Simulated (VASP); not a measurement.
Input of a VASP 6.6.1 run:

INCAR

```
SYSTEM = BAs
PREC = Accurate ; ENCUT = 520
EDIFF = 1E-7 ; ISMEAR = -1
SIGMA = 0.02 ; LREAL = Auto
LASPH = .True. ; NELM = 100
ALGO = Normal ; ISIF = 2
LWAVE = .False. ; LCHARG = .False.
GGA = PE ; NBANDS = 46
```

The input KPOINTS:

```
regular mesh
0
Gamma
  2 2 2
  0 0 0
```

POSCAR

```
BAs
1.0
    0.0000000000      4.7837397954      4.7837397954
    4.7837397954      0.0000000000      4.7837397954
    4.7837397954      4.7837397954      0.0000000000
B As
8 8
Direct
    0.0046568168      0.0084310606     -0.0079467115
    0.0028822638     -0.0090092693      0.5079287553
    0.0048083719      0.5134662639     -0.0090981119
    0.0068486166      0.5120054821      0.4905360869
    0.4929578323      0.0024436948      0.0065998573
    0.4958186694     -0.0054462619      0.5176097794
    0.5108887825      0.4942844095      0.0066055014
    0.5102271663      0.4925175910      0.5086409596
    0.1137408227      0.1391615197      0.1260751056
    0.1149486643      0.1339095618      0.6249082575
    0.1319043315      0.6336337530      0.1195035734
    0.1311002535      0.6243848177      0.6182266650
    0.6245051211      0.1218088828      0.1373868622
    0.6325819609      0.1135405610      0.6343726101
    0.6224112572      0.6374649606      0.1240239907
    0.6295923543      0.6259044447      0.6231823066
```

Potentials or basis: VASP PAW PBE potentials, release 64 (B, As).

Launch:

```sh
$ cat potpaw_PBE.64/B/POTCAR potpaw_PBE.64/As/POTCAR > POTCAR
$ mpirun -np 1 vasp_std > vasp.out
```

(1) Predict the band gap on the k mesh.

(2) What does it give for the largest force?

(3) What does it give for the pressure?

## Answers

(1) 1.15 eV.

(2) 1.319 eV/Å.

(3) 3.6 GPa.

Caveat: the k points lie up to 0.57 Å⁻¹ apart; forces of over 1 eV/Å act on the atoms, so gaps and moduli don't describe the material at rest.

The PBE single point behind this (16 atoms in its input) needed 3 min of wall time on one MPI rank of Intel Xeon Platinum 8259CL (Skylake/Cascade Lake). The host was shared, so the time is rough.
